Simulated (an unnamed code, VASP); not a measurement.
**P in VASP and in the unnamed code**

```
CELL_PARAMETERS angstrom
3.85562 0.00000 0.00000
-1.92781 3.33906 0.00000
0.00000 0.00000 9.95688
ATOMIC_POSITIONS crystal
P 0.00000 0.00000 0.25000
P 0.00000 0.00000 0.75000
P 0.33333 0.66667 0.75000
P 0.66667 0.33333 0.25000
```

Alike in both runs: task relaxation of cell and atoms; functional PBE; k mesh 15 × 15 × 6; occupations gaussian, width 0.1 eV; no spin polarisation.

|  | VASP | unnamed code |
| --- | --- | --- |
| version | VASP 6.6.1 | unnamed code |
| potentials or method | VASP PAW PBE potentials, release 64 (P) | scalar-relativistic, plane waves, PAW |
| plane-wave cutoff (eV) | 600 | 420 |
| valence electrons in the cell | 20 | 20 |

The unnamed code gave:

| Quantity | Value |
| --- | --- |
| gap on the k mesh at the Fermi level, each at its own relaxed structure (eV) | none |
| relaxed volume (Å³/atom) | 17.02 |
| relaxed length of the cell vector where the two differ most in proportion (Å) | 3.997 |

Problem. What did VASP give for the same quantities?

Solution. gap on the k mesh at the Fermi level, each at its own relaxed structure (eV): none; relaxed volume (Å³/atom): 16.97; relaxed length of the cell vector where the two differ most in proportion (Å): 3.993.

A gap of «none» marks a metal or a gap that the smearing closes.

Noted on VASP's run: the volume moved by over 15 %.
